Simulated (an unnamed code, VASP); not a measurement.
**One calculation of NaCl, two programs**

```xyz
2
Lattice="3.3455 0.0000 0.0000 -1.6727 2.8973 0.0000 0.0000 0.0000 5.5654" Properties=species:S:1:pos:R:3 pbc="T T T"
Na    0.0000    0.0000    2.7827
Cl    0.0000    0.0000    0.0000
```

Alike in both runs: task relaxation of cell and atoms; functional PBE; k mesh 6 × 6 × 4; occupations gaussian, width 0.1 eV; no spin polarisation.

|  | VASP | unnamed code |
| --- | --- | --- |
| version | VASP 6.6.1 | unnamed code |
| potentials or method | VASP PAW PBE potentials, release 64 (Na_sv, Cl) | scalar-relativistic, plane waves, PAW |
| plane-wave cutoff (eV) | 1130 | 420 |
| valence electrons in the cell | 16 | 16 |

```tsv
	VASP	unnamed code	unnamed code less VASP
gap on the k mesh at the Fermi level, each at its own relaxed structure (eV)	3.24	3.93	+0.685
relaxed volume (Å³/atom)	43.04	64.06	+21.016
relaxed length of the cell vector where the two differ most in proportion (Å)	4.484	5.442	+0.9576
```

One of these differences is far larger than is usual between the two programs; its cause wasn't traced.

Noted on VASP's run: the volume moved by over 15 %.

How long it took:

- unnamed code: 17 s of wall time on 1 thread of an Intel Xeon Platinum 8488C (Sapphire Rapids), started by `dft run input.yaml --threads 1 --pin off --max-ram 2048MiB --backend cpu --events-out ev --progress --plain --runs-dir out`.

Each time is that of a single run on a shared host, so it is rough. The unnamed code's time covers its whole relaxation, of 18 steps. The unnamed code was a development build. These times show the scale of the cost.
